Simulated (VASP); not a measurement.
Crystal: BiB2As.

```
As Bi B
1.0
     1.81775    1.04948    5.96274
    -1.81775    1.04948    5.96274
     0.00000   -2.09896    5.96274
As Bi B
1 1 2
Direct
  0.00191 0.00191 0.00191
  0.49922 0.49922 0.49922
  0.63266 0.63266 0.63266
  0.11620 0.11620 0.11620
```

Program: VASP 6.6.1. Alike in all runs: task single point; no spin polarisation; cell as given; k mesh 4 × 4 × 4; smearing gaussian 0.01 eV.

Q: Order these runs on this cell by their pressure, lowest first.
A. level r2SCAN; potentials or basis VASP PAW PBE potentials, release 64 (As, Bi_d, B); cutoff (eV) 550
B. level PBE; potentials or basis VASP PAW PBE potentials, release 64 (As, Bi_d, B); cutoff (eV) 500
C. level LDA; potentials or basis VASP PAW LDA potentials, release 64 (As, Bi_d, B); cutoff (eV) 500

A: C (-3.7 GPa), A (-0.1 GPa), B (1.7 GPa).

Caveats: all runs use coarse meshes; the PAW data sets were made with another functional, which shifts forces and pressure a little (at least some runs).

Wall time of the runs with 4 atoms in the input: LDA single point, 50 s; PBE single point, 91 s; r2SCAN single point, 1.7 min. They ran on one MPI rank of Intel Xeon 8481C. Launch command: `mpirun -np 1 vasp_std > vasp.out`. Each time covers all that its run computed. The hosts were shared with other jobs.
